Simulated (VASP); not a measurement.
Input of a VASP 6.6.1 run:

Contents of POSCAR:

```
AgI
1.0
    4.6495702974      0.0000000000      0.0000000000
   -2.3247851487      4.0266459942      0.0000000000
    0.0000000000      0.0000000000      7.5983660798
Ag I
2 2
Direct
    0.6666666667      0.3333333333      0.6275119056
    0.3333333333      0.6666666667      0.1275119056
    0.6666666667      0.3333333333      0.0024880944
    0.3333333333      0.6666666667      0.5024880944
```

INCAR.step1

```
PREC = Accurate
ENCUT = 550
ISMEAR = -1
SIGMA = 0.08
LREAL = F
LASPH = T
NELM = 120
NBANDS = 26
GGA = PE
ALGO = Normal
EDIFF = 1E-5
LWAVE = T
LCHARG = F
GGA_COMPAT = F
```

File INCAR.step2:

```
PREC = Accurate
ENCUT = 550
EDIFF = 1E-6
ISMEAR = -1
SIGMA = 0.08
LREAL = F
LASPH = T
NELM = 120
ALGO = Normal
ISIF = 2
LWAVE = F
LCHARG = T
METAGGA = R2SCAN
LMIXTAU = T
LELF = T
LVHAR = T
NBANDS = 26
ISTART = 1
GGA_COMPAT = F
```

KPOINTS

```
regular mesh
0
Gamma
  8 8 4
```

Potentials or basis: VASP PAW PBE potentials, release 64 (Ag, I).

Run with:

```bash
$ cat potpaw_PBE.64/Ag/POTCAR potpaw_PBE.64/I/POTCAR > POTCAR
$ cp INCAR.step1 INCAR
$ mpirun -np 1 vasp_std > vasp.out
$ cp INCAR.step2 INCAR
$ mpirun -np 1 vasp_std > vasp.out
```

Question: What does it give for the band gap on the k mesh?

Answer: 1.83 eV.

Question: What does it give for the pressure?

Answer: -0.1 GPa.

Caveat: the PAW data sets were made with another functional, which shifts forces and pressure a little; spin-orbit coupling is left out, which moves the levels of the heavy elements.

Run time: the r2SCAN single point behind this (4 atoms in its input) took 12 min on one MPI rank of virtual AMD Turin. The host was shared with other jobs.
